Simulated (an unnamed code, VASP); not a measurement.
# B in VASP and in the unnamed code

INCAR

```
PREC     = Accurate       # precision mode
ENCUT    = 600            # plane-wave cutoff, eV
EDIFF    = 1E-6           # SCF threshold, eV
ISMEAR   = 0              # smearing method
SIGMA    = 0.1            # smearing width, eV
LREAL    = False          # projectors in reciprocal space
LASPH    = True           # aspherical terms in the spheres
NELM     = 60             # most SCF steps
ALGO     = Normal         # electronic algorithm
ISIF     = 3              # what is computed and relaxed
LWAVE    = False          # write WAVECAR
LCHARG   = False          # write CHGCAR
GGA      = PS             # functional
IBRION   = 2              # ionic algorithm
NSW      = 100            # ionic steps
EDIFFG   = -0.015         # ionic threshold
```

File KPOINTS:

```
Automatic mesh
0
Gamma
  8 8 6
```

POSCAR

```
B
1.0
   -1.4437189034      2.7184480402      0.0311548289
   -0.0098034474     -0.0435470656     -3.2313080662
   -4.3106675806     -2.7071474069     -0.0488218068
B
8
Direct
    0.5551347164      0.3835987608      0.8295465239
    0.0111317106      0.3973749652      0.3117301437
    0.2485133202      0.0554457485      0.5891726331
    0.7924572072      0.0950536193      0.0697081649
    0.9526354045      0.6198760860      0.6709651707
    0.4915280467      0.6475086304      0.1638402649
    0.2555449750      0.9158407966      0.9349429118
    0.6930546193      0.8853013933      0.4300941870
```

Input for the unnamed code:

```yaml
crystal:
  lattice:
    - [-1.4437189034, 2.7184480402, 0.0311548289]
    - [-0.0098034474, -0.0435470656, -3.2313080662]
    - [-4.3106675806, -2.7071474069, -0.0488218068]
  atoms:
    - { symbol: B, position: [0.5551347164, 0.3835987608, 0.8295465239] }
    - { symbol: B, position: [0.0111317106, 0.3973749652, 0.3117301437] }
    - { symbol: B, position: [0.2485133202, 0.0554457485, 0.5891726331] }
    - { symbol: B, position: [0.7924572072, 0.0950536193, 0.0697081649] }
    - { symbol: B, position: [0.9526354045, 0.619876086, 0.6709651707] }
    - { symbol: B, position: [0.4915280467, 0.6475086304, 0.1638402649] }
    - { symbol: B, position: [0.255544975, 0.9158407966, 0.9349429118] }
    - { symbol: B, position: [0.6930546193, 0.8853013933, 0.430094187] }
basis:
  ecutwfc: 420
kpoints:
  mp_grid: { grid: [8, 8, 6] }
hamiltonian:
  xc: pbesol
scf:
  occupations: { method: gaussian, width: 0.1 }
output:
  forces: true
  stress: true
  eigenvalues: true
relax:
  adjacent_minimum: "off"
  f_tol: 0.015
  max_steps: 120
  cell: { stress_tol: 0.15 }
```

Change from the starting cell: alpha-gallium type (Cmce, No. 64); cell x2, atoms moved at random (sigma 0.1 Å) and cell strained at random (1.5 %), then relaxed without symmetry.

Alike in both runs: task relaxation of cell and atoms; functional PBEsol; k mesh 8 × 8 × 6; occupations gaussian, width 0.1 eV; no spin polarisation.

|  | VASP | unnamed code |
| --- | --- | --- |
| version | VASP 6.6.1 | unnamed code |
| potentials or method | VASP PAW PBE potentials, release 64 (B) | scalar-relativistic, plane waves, PAW |
| plane-wave cutoff (eV) | 600 | 420 |
| valence electrons in the cell | 24 | 24 |

The unnamed code gave:

| Property | Result |
| --- | --- |
| gap on the k mesh at the Fermi level, each at its own relaxed structure (eV) | none |
| relaxed volume (Å³/atom) | 6.30 |
| relaxed length of the cell vector where the two differ most in proportion (Å) | 5.127 |

Q: Which values does VASP return?

A: gap on the k mesh at the Fermi level, each at its own relaxed structure (eV): none; relaxed volume (Å³/atom): 6.31; relaxed length of the cell vector where the two differ most in proportion (Å): 5.130.

VASP's potentials were made for PBE, not for PBEsol. A gap of «none» marks a metal or a gap that the smearing closes.
